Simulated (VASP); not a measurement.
# Si2Bi2S (P-3m1) in VASP: a series of runs

Runs on Si2Bi2S. Level: PBE. Tasks: relaxation of cell and atoms.

All numbers are computed with VASP 6.6.1; they aren't measurements. Logs are shortened: lines on timing, memory, paths and dates and some standing lists are left out, and cuts for length are marked.

### 1 The cell of the first run

The structure is trigonal, space group P-3m1 (No. 164). Conventional cell: a = 4.485 Å, b = 4.485 Å, c = 7.420 Å, α = 90.00°, β = 90.00°, γ = 120.00°. Si (site symmetry 3m) has 4 Bi at 2.68 to 2.69 Å and 3 Si at 3.28 Å within 3.5 Å. Within 3.5 Å of Bi (site symmetry 3m) lie 4 Si at 2.68 to 2.69 Å and 3 S at 3.29 Å. Within 4.3 Å of S (site symmetry -3m) lie 6 Bi at 3.29 Å and 6 Si at 3.74 Å.

The cell was generated, and may not be a known phase.

### 2 Relaxation of cell and atoms, PBE

INCAR

```
SYSTEM = Si2Bi2S
PREC = Accurate
ENCUT = 600
EDIFF = 1E-6
ISMEAR = 0
SIGMA = 0.1
LREAL = .False.
LASPH = .True.
NELM = 80
ALGO = Normal
ISIF = 3
LWAVE = .False.
LCHARG = .False.
GGA = PE
IBRION = 2
NSW = 90
EDIFFG = -0.04
```

KPOINTS

```
Automatic mesh
0
Gamma
  6 6 4
  0 0 0
```

POSCAR

```
Si2Bi2S
1.0
    4.4848385300      0.0000000000      0.0000000000
   -2.2424192600      3.8839841000      0.0000000000
    0.0000000000      0.0000000000      7.4198055600
Si Bi S
2 2 1
Direct
    0.6666666700      0.3333333300      0.3642716700
    0.3333333300      0.6666666700      0.6357283300
    0.6666666700      0.3333333300      0.7269212000
    0.3333333300      0.6666666700      0.2730788000
    0.0000000000      0.0000000000      0.0000000000
```

Potentials or basis: VASP PAW PBE potentials, release 64 (Si, Bi_d, S).

Launch:

```sh
cat potpaw_PBE.64/Si/POTCAR potpaw_PBE.64/Bi_d/POTCAR potpaw_PBE.64/S/POTCAR > POTCAR
mpirun -np 1 vasp_std > vasp.out
```

OUTCAR:

```text
SYSTEM = Si2Bi2S
   PREC = Accurate
   ENCUT = 600
   EDIFF = 1E-6
   ISMEAR = 0
   LREAL = .False.
   LASPH = .True.
   NELM = 80
   ISIF = 3
   GGA = PE
   IBRION = 2
   NSW = 90
   EDIFFG = -0.04

 ion  position               nearest neighbor table
   1  0.667  0.333  0.364-   4 2.68   4 2.68   4 2.68   3 2.69
   2  0.333  0.667  0.636-   3 2.68   3 2.68   3 2.68   4 2.69
   3  0.667  0.333  0.727-   2 2.68   2 2.68   2 2.68   1 2.69   5 3.29   5 3.29   5 3.29
   4  0.333  0.667  0.273-   1 2.68   1 2.68   1 2.68   2 2.69   5 3.29   5 3.29   5 3.29
   5  0.000  0.000  0.000-   3 3.29   4 3.29   4 3.29   3 3.29   3 3.29   4 3.29

  LATTYP: Found a hexagonal cell.
 ALAT       =     4.4848385300
 C/A-ratio  =     1.6544197768

  Lattice vectors:

 A1 = (   4.4848385300,   0.0000000000,   0.0000000000)
 A2 = (  -2.2424192600,   3.8839841000,   0.0000000000)
 A3 = (   0.0000000000,   0.0000000000,   7.4198055600)

Analysis of symmetry for initial positions (statically):
=====================================================================
 Subroutine PRICEL returns:
 Original cell was already a primitive cell.

 Routine SETGRP: Setting up the symmetry group for a
 hexagonal supercell.

 Subroutine GETGRP returns: Found 12 space group operations
 (whereof 12 operations were pure point group operations)
 out of a pool of 24 trial point group operations.

The static configuration has the point symmetry D_3d.

Analysis of symmetry for dynamics (positions and initial velocities):
=====================================================================
 Subroutine PRICEL returns:
 Original cell was already a primitive cell.

 Routine SETGRP: Setting up the symmetry group for a
 hexagonal supercell.

 Subroutine GETGRP returns: Found 12 space group operations
 (whereof 12 operations were pure point group operations)
 out of a pool of 24 trial point group operations.

The dynamic configuration has the point symmetry D_3d.

 Subroutine INISYM returns: Found 12 space group operations
 (whereof 12 operations are pure point group operations),
 and found     1 'primitive' translations

----------------------------------------------------------------------------------------

                                     Primitive cell

  volume of cell :     129.2459

  direct lattice vectors                    reciprocal lattice vectors
     4.484838530  0.000000000  0.000000000     0.222973468  0.128733791  0.000000000
    -2.242419260  3.883984100  0.000000000     0.000000000  0.257467583  0.000000000
     0.000000000  0.000000000  7.419805560     0.000000000  0.000000000  0.134774421

  length of vectors
     4.484838530  4.484838528  7.419805560     0.257467583  0.257467583  0.134774421

  position of ions in fractional coordinates (direct lattice)
     0.666666670  0.333333330  0.364271670
     0.333333330  0.666666670  0.635728330
     0.666666670  0.333333330  0.726921200
     0.333333330  0.666666670  0.273078800
     0.000000000  0.000000000  0.000000000

  ion indices of the primitive-cell ions
   primitive index   ion index
                 1           1
                 2           2
                 3           3
                 4           4
                 5           5

----------------------------------------------------------------------------------------

 KPOINTS: Automatic mesh

Automatic generation of k-mesh.
 Grid dimensions read from file:
 generate k-points for:    6    6    4

 Generating k-lattice:

  Cartesian coordinates                     Fractional coordinates (reciprocal lattice)
     0.037162245  0.021455632  0.000000000     0.166666667  0.000000000  0.000000000
     0.000000000  0.042911264  0.000000000     0.000000000  0.166666667  0.000000000
     0.000000000  0.000000000  0.033693605     0.000000000  0.000000000  0.250000000

  Length of vectors
     0.042911264  0.042911264  0.033693605

  Shift w.r.t. Gamma in fractional coordinates (k-lattice)
     0.000000000  0.000000000  0.000000000

 Subroutine IBZKPT returns following result:
 ===========================================

 Found     24 irreducible k-points:

 Following reciprocal coordinates:
            Coordinates               Weight
  0.000000  0.000000  0.000000      1.000000
  0.166667 -0.000000  0.000000      6.000000
  0.333333 -0.000000  0.000000      6.000000
  0.500000  0.000000  0.000000      3.000000
  0.166667  0.166667  0.000000      6.000000
  0.333333  0.166667  0.000000     12.000000
[... 16 lines left out ...]
  0.333333  0.166667  0.500000     12.000000
  0.333333  0.333333  0.500000      2.000000
   k-points           NKPTS =     24   k-points in BZ     NKDIM =     24   number of bands    NBANDS=     26
   number of dos      NEDOS =    301   number of ions     NIONS =      5
   total plane-waves  NPLWV =  77760
   dimension x,y,z NGX =    36 NGY =   36 NGZ =   60
   dimension x,y,z NGXF=    72 NGYF=   72 NGZF=  120
   ions per type =               2   2   1
   NGX,Y,Z   is equivalent  to a cutoff of  13.34, 13.34, 13.44 a.u.
   NGXF,Y,Z  is equivalent  to a cutoff of  26.69, 26.69, 26.89 a.u.
 SYSTEM =  Si2Bi2S
   PREC   = accura    normal or accurate (medium, high low for compatibility)
   ISTART =      0    job   : 0-new  1-cont  2-samecut
   ICHARG =      2    charge: 1-file 2-atom 10-const
   ISPIN  =      1    spin polarized calculation?
   LNONCOLLINEAR =      F non collinear calculations
   LSORBIT =      F    spin-orbit coupling
   LASPH  =      T    aspherical Exc in radial PAW
   ENCUT  =  600.0 eV  44.10 Ry    6.64 a.u.   8.96  8.96 14.82*2*pi/ulx,y,z
   NELM   =     80;   NELMIN=  2; NELMDL= -5     # of ELM steps
   EDIFF  = 0.1E-05   stopping-criterion for ELM
   LREAL  =      F    real-space projection
   EDIFFG = -.4E-01   stopping-criterion for IOM
   NSW    =     90    number of steps for IOM
   IBRION =      2    ionic relax: 0-MD 1-quasi-New 2-CG
   NFREE  =      1    steps in history (QN), initial steepest desc. (CG)
   ISIF   =      3    stress and relaxation
   ISYM   =      2    0-nonsym 1-usesym 2-fastsym
   POTIM  = 0.5000    time-step for ionic-motion
   TEBEG  =    0.0;   TEEND  =   0.0 temperature during run
   PSTRESS=    0.0 pullay stress
   NELECT =      44.0000    total number of electrons
   NUPDOWN=      -1.0000    fix difference up-down
   EMIN   =  10.00;   EMAX   =-10.00  energy-range for DOS
   EFERMI =   0.00;   METHOD = LEGACY
   ISMEAR =     0;   SIGMA  =   0.10  broadening in eV -4-tet -1-fermi 0-gaus
   EFERMI_NEDOS =   21; number of points for ismear=-14 and -15
   IALGO  =     38    algorithm
   IMIX   =      4    mixing-type and parameters
     AMIX     =   0.40;   BMIX     =  1.00
     AMIX_MAG =   1.60;   BMIX_MAG =  1.00
  volume/ion in A,a.u.               =      25.85       174.44
  Fermi-wavevector in a.u.,A,eV,Ry     =   1.143107  2.160159 17.778639  1.306693
  Thomas-Fermi vector in A             =   2.279803
   LORBIT       =      0    0 simple, 1 ext, 2 COOP (PROOUT), +10 PAW based schemes
   GGA     = PE    functional components
   LHFCALC =     F    Hartree Fock is set to
   AEXX    =    0.0000 exact exchange contribution
   IVDW    =     0    specifies the selected vdW correction
   LEPSILON=     F    determine dielectric tensor
   LRPA    =     F    only Hartree local field effects (RPA)
 conjugate gradient relaxation of ions
 non-spin polarized calculation
 Gauss-broadening in eV      SIGMA  =   0.10
  energy-cutoff  :      600.00
  volume of cell :      129.25
 maximum number of plane-waves:      4347
   NGX = 17   NGY = 17   NGZ = 29

--------------------------------------- Ionic step        1  -------------------------------------------

 number of electron      44.0000006 magnetization

 Free energy of the ion-electron system (eV)
  ---------------------------------------------------
  ext. energy  EPLUGINS =         0.00000000
  ---------------------------------------------------
  free energy    TOTEN  =       -19.45910411 eV

  energy without entropy =      -19.44310884  energy(sigma->0) =      -19.45110647

------------------------ aborting loop because EDIFF is reached ----------------------------------------

  FORCE on cell =-STRESS in cart. coord.  units (eV):
  Direction    XX          YY          ZZ          XY          YZ          ZX
  --------------------------------------------------------------------------------------
  -------------------------------------------------------------------------------------
  Total        4.4623750      4.4623750      5.8940170      0.0000000      0.0000000      0.0000000
  in kB       55.3171593     55.3171594     73.0642933      0.0000001      0.0000000      0.0000000
  external PRESSURE =      61.2328707 kB  Pullay stress =       0.0000000 kB
[... 26 lines left out ...]
--------------------------------------- Ionic step        2  -------------------------------------------

 number of electron      44.0000010 magnetization

 E-fermi :   4.2970     XC(G=0):  -8.9827

 val. band max:        4.2879106883   @ k =   0.3333  -0.0000   0.5000
 cond. band min:       4.3187384061   @ k =   0.5000   0.0000   0.5000
 fundamental gap:      0.0308277179
 Fermi energy:         4.2969841008

 k-point     1 :       0.0000    0.0000    0.0000
  band No.  band energies     occupation
      1     -18.2033      2.00000
      2     -18.2031      2.00000
      3     -18.1802      2.00000
      4     -18.1802      2.00000
      5     -18.1753      2.00000
      6     -18.1753      2.00000
[... 756 lines left out ...]
  FREE ENERGIE OF THE ION-ELECTRON SYSTEM (eV)
  ---------------------------------------------------
  free  energy   TOTEN  =       -19.9654042327 eV

  energy  without entropy=      -19.9436443087  energy(sigma->0) =      -19.95452427

 E-fermi :   7.1935     XC(G=0):  -9.9939

 val. band max:        7.1695937229   @ k =   0.5000   0.0000   0.5000
 cond. band min:       7.1943393452   @ k =   0.1667   0.1667   0.2500
 fundamental gap:      0.0247456223
 Fermi energy:         7.1935354801

 k-point     1 :       0.0000    0.0000    0.0000
  band No.  band energies     occupation
      1     -16.1811      2.00000
      2     -16.1761      2.00000
      3     -16.1361      2.00000
      4     -16.1361      2.00000
      5     -16.1356      2.00000
      6     -16.1356      2.00000
[... 685 lines left out ...]
     25       8.7172      0.00000
     26       9.7613      0.00000

[... ionic steps 4 to 24 ...]

--------------------------------------- Ionic step       25  -------------------------------------------

 number of electron      43.9999997 magnetization

------------------------ aborting loop because EDIFF is reached ----------------------------------------
[... 73 lines left out ...]
--------------------------------------- Ionic step       27  -------------------------------------------

 number of electron      44.0000011 magnetization

 Free energy of the ion-electron system (eV)
  ---------------------------------------------------
  ext. energy  EPLUGINS =         0.00000000
  ---------------------------------------------------
  free energy    TOTEN  =       -21.88097623 eV

  energy without entropy =      -21.87579754  energy(sigma->0) =      -21.87838689

 E-fermi :   7.4852     XC(G=0): -10.1338

 val. band max:        7.3805950520   @ k =   0.1667   0.1667   0.2500
 cond. band min:       7.4900327689   @ k =   0.5000   0.0000   0.0000
 fundamental gap:      0.1094377169
 Fermi energy:         7.4851640679

 k-point     1 :       0.0000    0.0000    0.0000
  band No.  band energies     occupation
      1     -15.9002      2.00000
      2     -15.8949      2.00000
      3     -15.8673      2.00000
      4     -15.8673      2.00000
      5     -15.8665      2.00000
      6     -15.8665      2.00000
[... 717 lines left out ...]
  FREE ENERGIE OF THE ION-ELECTRON SYSTEM (eV)
  ---------------------------------------------------
  free  energy   TOTEN  =       -21.8809762347 eV

  energy  without entropy=      -21.8757975407  energy(sigma->0) =      -21.87838689

 reached required accuracy - stopping structural energy minimisation
```

Run time: 52 min. Hardware: 1 thread of Intel Xeon 8259CL, shared host; peak memory 0.34 GiB.

Results:

* Free energy: -21.8810 eV
* Relaxed volume: 23.55 Å³/atom
* Relaxed cell: a = 3.786 Å, b = 3.786 Å, c = 9.486 Å, α = 90.00°, β = 90.00°, γ = 120.00°
* Space group after relaxing (to 0.1 Å): P-3m1 (No. 164)
* Energy gained by relaxing: 484.4 meV/atom
* Ionic steps: 27
* Pressure after relaxing: 0.1 GPa
* Largest force after relaxing: 0.026 eV/Å
* Band gap on the k mesh: zero (bands 22 and 23 overlap by 2.19 eV)

Forces in eV/Å, atoms in the order of the input:
```
Si   0.000  0.000 -0.026
Si   0.000  0.000  0.026
Bi   0.000  0.000 -0.018
Bi   0.000  0.000  0.018
S    0.000  0.000  0.000
```

Stress tensor (GPa, compression positive):
```
-0.01  0.00  0.00
 0.00 -0.01  0.00
 0.00  0.00  0.19
```

Step by step:
| step | energy change (eV) | largest force (eV/Å) | pressure (GPa) | volume (Å³) |
| --- | --- | --- | --- | --- |
| 1 | 0.0000 | 2.4143 | 6.12 | 129.25 |
| 2 | -0.4926 | 0.8737 | -2.86 | 148.61 |
| 3 | -0.5063 | 1.0361 | -1.86 | 145.44 |
| 4 | -0.6949 | 0.9720 | -1.47 | 141.89 |
| 5 | -1.1183 | 0.7859 | 0.21 | 131.60 |
| 6 | -0.1963 | 2.1943 | 9.61 | 112.47 |
| 7 | -1.1600 | 0.8799 | 1.12 | 128.44 |
| 8 | -1.1651 | 0.9236 | 1.63 | 126.76 |
| 9 | -1.2746 | 0.7836 | -0.50 | 128.91 |
| 10 | -1.2765 | 0.8715 | -0.76 | 129.20 |
| 11 | -1.4754 | 0.8708 | -0.75 | 127.42 |
| 12 | -1.9582 | 0.5368 | 0.20 | 121.53 |
| 13 | -0.6861 | 1.6936 | 14.92 | 107.73 |
| 14 | -1.9967 | 0.6259 | 1.40 | 119.43 |
| 15 | -2.1467 | 0.7106 | 0.45 | 120.26 |
| 16 | -2.2184 | 0.9935 | -0.40 | 121.02 |
| 17 | -2.2240 | 0.9208 | -0.27 | 120.90 |
| 18 | -2.3318 | 0.7301 | -0.60 | 120.43 |
| 19 | -2.3923 | 0.3294 | -0.82 | 119.81 |
| 20 | -2.3937 | 0.2515 | -0.84 | 119.70 |
| 21 | -2.4121 | 0.1903 | 0.34 | 117.53 |
| 22 | -2.4130 | 0.1740 | 0.66 | 116.97 |
| 23 | -2.4204 | 0.0642 | 0.08 | 117.81 |
| 24 | -2.4208 | 0.0811 | -0.07 | 118.05 |
| 25 | -2.4208 | 0.0834 | -0.07 | 118.07 |
| 26 | -2.4215 | 0.0554 | -0.03 | 117.94 |
| 27 | -2.4219 | 0.0258 | 0.06 | 117.76 |

Final structure:
```cif
data_structure
_symmetry_space_group_name_H-M 'P 1'
_symmetry_Int_Tables_number 1
_cell_length_a 3.7861
_cell_length_b 3.7861
_cell_length_c 9.4856
_cell_angle_alpha 90.000
_cell_angle_beta 90.000
_cell_angle_gamma 120.000
_cell_volume 117.76
loop_
_atom_site_label
_atom_site_type_symbol
_atom_site_fract_x
_atom_site_fract_y
_atom_site_fract_z
_atom_site_occupancy
Si1 Si 0.66667 0.33333 0.44428 1
Si2 Si 0.33333 0.66667 0.55572 1
Bi1 Bi 0.66667 0.33333 0.78837 1
Bi2 Bi 0.33333 0.66667 0.21163 1
S1 S 0.00000 0.00000 0.00000 1
```

Caveat: a cell axis changed by over 15 % at a fixed basis, so the end point is rough; spin-orbit coupling is left out, which moves the levels of the heavy elements.

### 3 Relaxation of cell and atoms, PBE

This run uses another cell than the first one, of 23.58 Å³/atom.

INCAR

```
SYSTEM = Si2Bi2S
ALGO = Normal
EDIFF = 1E-6
EDIFFG = -0.01
ENCUT = 600
GGA = PE
IBRION = 2
ISIF = 3
ISMEAR = 0
LASPH = .TRUE.
LCHARG = .FALSE.
LREAL = .FALSE.
LWAVE = .FALSE.
NELM = 100
NSW = 100
PREC = Accurate
SIGMA = 0.1
```

KPOINTS

```
k-points
0
G
  12 12 4
  0 0 0
```

POSCAR

```
Si2Bi2S
1.0
    3.7853939392      0.0000000000      0.0000000000
   -1.8926969696      3.2782473147      0.0000000000
    0.0000000000      0.0000000000      9.5013998253
Si Bi S
2 2 1
Direct
    0.6666666667      0.3333333333      0.4441087923
    0.3333333333      0.6666666667      0.5558912077
    0.6666666667      0.3333333333      0.7881735169
    0.3333333333      0.6666666667      0.2118264831
    0.0000000000      0.0000000000      0.0000000000
```

Potentials or basis: VASP PAW PBE potentials, release 64 (Si, Bi_d, S).

Launch:

```sh
cat potpaw_PBE.64/Si/POTCAR potpaw_PBE.64/Bi_d/POTCAR potpaw_PBE.64/S/POTCAR > POTCAR
mpirun -np 1 vasp_std > vasp.out
```

Run time: 34 min. Hardware: 1 thread of Intel Xeon 8259CL, shared host; peak memory 0.44 GiB.

Results (log left out):

| Item | Value |
| --- | --- |
| Free energy | -21.8820 eV |
| Relaxed volume | 23.64 Å³/atom |
| Relaxed cell | a = 3.768 Å, b = 3.768 Å, c = 9.614 Å, α = 90.00°, β = 90.00°, γ = 120.00° |
| Space group after relaxing (to 0.1 Å) | P-3m1 (No. 164) |
| Energy gained by relaxing | 2.1 meV/atom |
| Ionic steps | 7 |
| Pressure after relaxing | 0.0 GPa |
| Largest force after relaxing | 0.007 eV/Å |
| Band gap on the k mesh | zero (bands 22 and 23 overlap by 2.52 eV) |

Forces on the atoms (eV/Å):
```
Si   0.000  0.000  0.006
Si   0.000  0.000 -0.006
Bi   0.000  0.000 -0.007
Bi   0.000  0.000  0.007
S    0.000  0.000  0.000
```

The path:
```tsv
step	energy change (eV)	largest force (eV/Å)	pressure (GPa)	volume (Å³)
1	0.0000	0.1769	-0.03	117.91
2	-0.0055	0.1172	0.01	117.83
3	-0.0083	0.1229	0.07	117.72
4	-0.0102	0.0559	0.08	117.90
5	-0.0107	0.0111	0.08	118.05
6	-0.0107	0.0087	-0.11	118.38
7	-0.0107	0.0065	-0.01	118.21
```

Final structure:
```
Si Bi S
1.0
     3.76810    0.00000    0.00000
    -1.88405    3.26327    0.00000
     0.00000    0.00000    9.61353
Si Bi S
2 2 1
Direct
  0.66667 0.33333 0.44641
  0.33333 0.66667 0.55359
  0.66667 0.33333 0.79123
  0.33333 0.66667 0.20877
  0.00000 0.00000 0.00000
```

Levels at points of the mesh, in eV from the Fermi level:
```csv
k point,band 20,band 21,band 22,band 23,band 24,band 25
"(0.00, 0.00, 0.00)",-0.79,-0.76,1.71,2.36,2.36,2.63
"(0.50, 0.00, 0.00)",-2.25,-2.15,-2.08,0.10,0.55,1.70
"(0.00, 0.00, 0.50)",-0.74,1.00,1.13,1.87,1.87,2.87
"(0.50, 0.00, 0.50)",-2.50,-1.84,-0.36,0.17,0.97,1.06
```

Caveat: spin-orbit coupling is left out, which moves the levels of the heavy elements.

The gap in the log of VASP goes by the Fermi energy; the results here count the filled bands.